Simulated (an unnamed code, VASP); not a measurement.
## CuO: VASP beside the unnamed code

```
CELL_PARAMETERS angstrom
2.89857 0.00000 0.00000
0.03933 2.89835 0.00000
0.01761 0.01736 5.21062
ATOMIC_POSITIONS crystal
Cu 0.00000 0.50000 0.00000
Cu 0.50000 0.00000 0.50000
O 0.99842 0.00167 0.74989
O 0.00158 0.99833 0.25011
```

Change from the starting cell: volume scaled by 1.02.

Alike in both runs: task single point; functional LDA; k mesh 9 × 9 × 5; occupations fermi-dirac, width 0.05 eV; no spin polarisation.

|  | VASP | unnamed code |
| --- | --- | --- |
| version | VASP 6.6.1 | unnamed code |
| potentials or method | VASP PAW LDA potentials, release 64 (Cu, O), cutoff 520 eV | all-electron LAPW, scalar-relativistic |

```tsv
	VASP	unnamed code	unnamed code less VASP
gap on the k mesh at the Fermi level (eV)	none	none	-
pressure (GPa)	-10.6	-11.3	-0.64
traceless stress, the component that is largest in VASP (GPa)	-4.44	-4.69	-0.255
rms of the force components (eV/Å)	0.006	0.006	0.0000
```

LDA's correlation is that of Perdew and Zunger in VASP and of Perdew and Wang (1992) in the unnamed code. Atom by atom the forces differ by 0.001 eV/Å (rms over components). A gap of «none» marks a metal or a gap that the smearing closes. The unnamed code ran all-electron here, and VASP with PAW potentials.

How long it took:

|  | VASP | unnamed code |
| --- | --- | --- |
| wall time | not given | 58 s |
| run on | 1 core | 2 threads |
| processor | Intel Xeon Platinum 8559C (Emerald Rapids) | Arm Neoverse V1 |
| launch command | `mpirun -np 1 vasp_std > vasp.out` | `dft run input.yaml --threads 2 --pin off --max-ram 8192MiB --backend cpu --events-out ev --progress --plain --runs-dir out` |

Each time is that of a single run on a shared host, so it is rough. A run may also have computed things that aren't shown. The unnamed code was a development build.
